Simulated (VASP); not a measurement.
# In3B2H3 (P6/mmm) in VASP: notebook, part 2 of 2

VASP 6.6.1. Earlier steps stand in the parts before.

## Step 4: Relaxation of cell and atoms, PBE

This run uses another cell than the first one, of 16.65 Å³/atom.

Contents of INCAR:

```
PREC = Accurate
ENCUT = 500
EDIFF = 1E-7
ISMEAR = 0
SIGMA = 0.15
LREAL = False
LASPH = True
NELM = 120
ALGO = Normal
ISIF = 3
LWAVE = False
LCHARG = False
GGA = PE
IBRION = 2
NSW = 36
EDIFFG = -0.08
GGA_COMPAT = False
NELMIN = 4
```

Contents of KPOINTS:

```
Automatic mesh
0
Gamma
  3 3 2
```

Contents of POSCAR:

```
In3B2H3
1.0
    4.7078506800      0.0000000000      0.0000000000
   -2.3539253400      4.0771182900      0.0000000000
    0.0000000000      0.0000000000      6.9400795300
In B H
3 2 3
Direct
    0.0000000000      0.0000000000      0.3492540600
    0.0000000000      0.0000000000      0.6507459400
    0.0000000000      0.0000000000      0.0000000000
    0.3333333300      0.6666666700      0.5000000000
    0.6666666700      0.3333333300      0.5000000000
    0.5000000000      0.0000000000      0.5000000000
    0.0000000000      0.5000000000      0.5000000000
    0.5000000000      0.5000000000      0.5000000000
```

Potentials or basis: VASP PAW PBE potentials, release 64 (In_d, B, H).

On the command line:

```bash
cat potpaw_PBE.64/In_d/POTCAR potpaw_PBE.64/B/POTCAR potpaw_PBE.64/H/POTCAR > POTCAR
mpirun -np 1 vasp_std > vasp.out
```

OUTCAR:

```text
PREC = Accurate
   ENCUT = 500
   EDIFF = 1E-7
   ISMEAR = 0
   LREAL = False
   LASPH = True
   NELM = 120
   ISIF = 3
   GGA = PE
   IBRION = 2
   NSW = 36
   EDIFFG = -0.08
   NELMIN = 4

 ion  position               nearest neighbor table
   1  0.000  0.000  0.349-   2 2.09   3 2.42   4 2.91   5 2.91   5 2.91   4 2.91   5 2.91   4 2.91

   2  0.000  0.000  0.651-   1 2.09   3 2.42   4 2.91   5 2.91   5 2.91   4 2.91   5 2.91   4 2.91

   3  0.000  0.000  0.000-   1 2.42   2 2.42
   4  0.333  0.667  0.500-   7 1.36   6 1.36   8 1.36   2 2.91   1 2.91   2 2.91   1 2.91   1 2.91
                             2 2.91
   5  0.667  0.333  0.500-   7 1.36   6 1.36   8 1.36   2 2.91   1 2.91   1 2.91   2 2.91   2 2.91
                             1 2.91
   6  0.500  0.000  0.500-   4 1.36   5 1.36
   7  0.000  0.500  0.500-   4 1.36   5 1.36
   8  0.500  0.500  0.500-   4 1.36   5 1.36

[... 300 lines left out ...]

  energy  without entropy=      -21.2592442627  energy(sigma->0) =      -21.28481179

[... ionic steps 4 to 16 ...]

--------------------------------------- Ionic step       17  -------------------------------------------

 number of electron      47.9999985 magnetization

------------------------ aborting loop because EDIFF is reached ----------------------------------------
[... 79 lines left out ...]
--------------------------------------- Ionic step       19  -------------------------------------------

 number of electron      47.9999977 magnetization

 Free energy of the ion-electron system (eV)
  ---------------------------------------------------
  ext. energy  EPLUGINS =         0.00000000
  ---------------------------------------------------
  free energy    TOTEN  =       -23.47061704 eV

  energy without entropy =      -23.40773550  energy(sigma->0) =      -23.43917627

 E-fermi :   2.4618     XC(G=0):  -7.8670

 val. band max:        2.4419281535   @ k =   0.3333   0.0000   0.0000
 cond. band min:       2.4780266744   @ k =   0.3333   0.3333   0.0000
 fundamental gap:      0.0360985210
 Fermi energy:         2.4617899685

 k-point     1 :       0.0000    0.0000    0.0000
  band No.  band energies     occupation
      1     -12.4377      2.00000
      2     -12.3594      2.00000
      3     -12.3594      2.00000
      4     -12.2842      2.00000
      5     -12.2842      2.00000
      6     -11.8895      2.00000
[... 216 lines left out ...]
  FREE ENERGIE OF THE ION-ELECTRON SYSTEM (eV)
  ---------------------------------------------------
  free  energy   TOTEN  =       -23.4706170438 eV

  energy  without entropy=      -23.4077354951  energy(sigma->0) =      -23.43917627

 reached required accuracy - stopping structural energy minimisation
```

OSZICAR:

```text
N       E                     dE             d eps       ncg     rms          rms(c)
DAV:   1     0.438142294769E+03    0.43814E+03   -0.21988E+04   348   0.189E+03
DAV:   2     0.313991812231E+02   -0.40674E+03   -0.39700E+03   353   0.468E+02
DAV:   3    -0.189083144018E+02   -0.50307E+02   -0.47362E+02   419   0.186E+02
[... 245 lines left out ...]
DAV:   6    -0.234706295438E+02    0.18836E-03   -0.10113E-03   516   0.166E-01    0.773E-02
DAV:   7    -0.234706220761E+02    0.74677E-05   -0.75882E-05   469   0.800E-02    0.465E-02
DAV:   8    -0.234706168026E+02    0.52735E-05   -0.15294E-05   553   0.334E-02    0.125E-02
DAV:   9    -0.234706170877E+02   -0.28513E-06   -0.24637E-06   505   0.882E-03    0.326E-03
DAV:  10    -0.234706170438E+02    0.43947E-07   -0.16246E-07   238   0.368E-03
  19 F= -.23470617E+02 E0= -.23439176E+02  d E =-.195859E-01
```

It took 6.3 min on 1 thread of Intel Xeon 8481C, shared host; peak memory 0.26 GiB.

What came out:

```
Free energy                           : -23.4706 eV
Relaxed volume                        : 21.94 Å³/atom
Relaxed cell                          : a = 4.755 Å, b = 4.755 Å, c = 8.966 Å, α = 90.00°, β = 90.00°, γ = 120.00°
Space group after relaxing (to 0.1 Å) : P6/mmm (No. 191)
Energy gained by relaxing             : 674.8 meV/atom
Ionic steps                           : 19
Pressure after relaxing               : -0.2 GPa
Largest force after relaxing          : 0.046 eV/Å
Band gap on the k mesh                : zero (bands 24 and 25 overlap by 0.33 eV)
```

Forces in eV/Å, atoms in the order of the input:
```
In   0.000  0.000 -0.046
In   0.000  0.000  0.046
In   0.000  0.000  0.000
B    0.000  0.000  0.000
B    0.000  0.000  0.000
H    0.000  0.000  0.000
H    0.000  0.000  0.000
H    0.000  0.000  0.000
```

Stress tensor (GPa, compression positive):
```
-0.11  0.00  0.00
 0.00 -0.11  0.00
 0.00  0.00 -0.39
```

Step by step:
| step | energy change (eV) | largest force (eV/Å) | pressure (GPa) | volume (Å³) |
| --- | --- | --- | --- | --- |
| 1 | 0.0000 | 11.6387 | 23.45 | 133.21 |
| 2 | -3.2061 | 4.8989 | 2.92 | 182.91 |
| 3 | -3.2384 | 4.8784 | 2.97 | 181.89 |
| 4 | -4.7102 | 0.5582 | -2.36 | 203.80 |
| 5 | -4.7241 | 0.8285 | -2.01 | 200.23 |
| 6 | -4.7257 | 0.7805 | -2.07 | 200.78 |
| 7 | -4.8817 | 0.7635 | -1.39 | 191.21 |
| 8 | -5.0348 | 0.6363 | 0.54 | 172.69 |
| 9 | -5.0356 | 0.6161 | 0.82 | 170.68 |
| 10 | -5.1051 | 0.4361 | 0.64 | 170.87 |
| 11 | -5.2470 | 0.1633 | 0.35 | 171.36 |
| 12 | -4.9443 | 2.4069 | 2.31 | 172.08 |
| 13 | -5.2741 | 0.1389 | 0.34 | 171.48 |
| 14 | -5.3056 | 0.5090 | 0.77 | 171.81 |
| 15 | -5.3143 | 0.0589 | 0.44 | 171.66 |
| 16 | -5.3186 | 0.1800 | 0.52 | 171.71 |
| 17 | -5.3790 | 0.3984 | 0.11 | 175.06 |
| 18 | -5.3790 | 0.3908 | 0.12 | 174.99 |
| 19 | -5.3986 | 0.0458 | -0.20 | 175.54 |

Final structure:
```
In B H
1.0
     4.75462    0.00000    0.00000
    -2.37731    4.11762    0.00000
     0.00000    0.00000    8.96632
In B H
3 2 3
Direct
  0.00000 0.00000 0.33145
  0.00000 0.00000 0.66855
  0.00000 0.00000 0.00000
  0.33333 0.66667 0.50000
  0.66667 0.33333 0.50000
  0.50000 0.00000 0.50000
  0.00000 0.50000 0.50000
  0.50000 0.50000 0.50000
```

Levels at points of the mesh, in eV from the Fermi level:
| k point | band 21 | band 22 | band 23 | band 24 | band 25 | band 26 | band 27 | band 28 |
| --- | --- | --- | --- | --- | --- | --- | --- | --- |
| (0.00, 0.00, 0.00) | -3.37 | -2.67 | -0.35 | -0.32 | -0.32 | 2.07 | 2.26 | 2.93 |
| (0.00, 0.00, 0.50) | -3.41 | -3.37 | -0.35 | -0.28 | -0.28 | 1.66 | 2.26 | 2.48 |

Caveat: the k points lie up to 0.51 Å⁻¹ apart in the final cell; the volume moved by over 15 % at a fixed basis, so the end points are rough; spin-orbit coupling is left out, which moves the levels of the heavy elements; the relaxation stopped at a loose force limit of 0.08 eV/Å, so its end isn't a converged minimum.

## Step 5: Summary

```csv
task,cell,k mesh,gap on the mesh (eV),pressure (GPa),relaxed volume (Å³/atom),largest force (eV/Å)
single point,"a = 4.071, b = 4.071, c = 9.371 Å, angles 90.0, 90.0, 120.0°, 8 atoms, atomic positions A",4 × 4 × 2,none,-0.2,-,0.03
relaxation of cell and atoms,"relaxed from a = 6.184, b = 6.184, c = 4.089 Å, angles 90.0, 90.0, 120.0°, 8 atoms, atomic positions B",2 × 2 × 3,none,0.1,25.44,-
relaxation of cell and atoms,"relaxed from a = 4.708, b = 4.708, c = 6.940 Å, angles 90.0, 90.0, 120.0°, 8 atoms, atomic positions C",3 × 3 × 2,none,-0.2,21.94,0.05
```

Alike in all rows: level PBE; potentials or basis VASP PAW PBE potentials, release 64 (In_d, B, H); no spin polarisation; cutoff (eV) 500; smearing gaussian 0.15 eV.

Caveats: all runs use coarse meshes; spin-orbit coupling is left out, which moves the levels of the heavy elements; the volume moved by over 15 % at a fixed basis, so the end points are rough (at least some runs); the relaxation stopped at a loose force limit of 0.08 eV/Å, so its end isn't a converged minimum (at least some runs).

Absolute energies hang on the potentials; compare differences alone.

The gap in the log of VASP goes by the Fermi energy; the results here count the filled bands.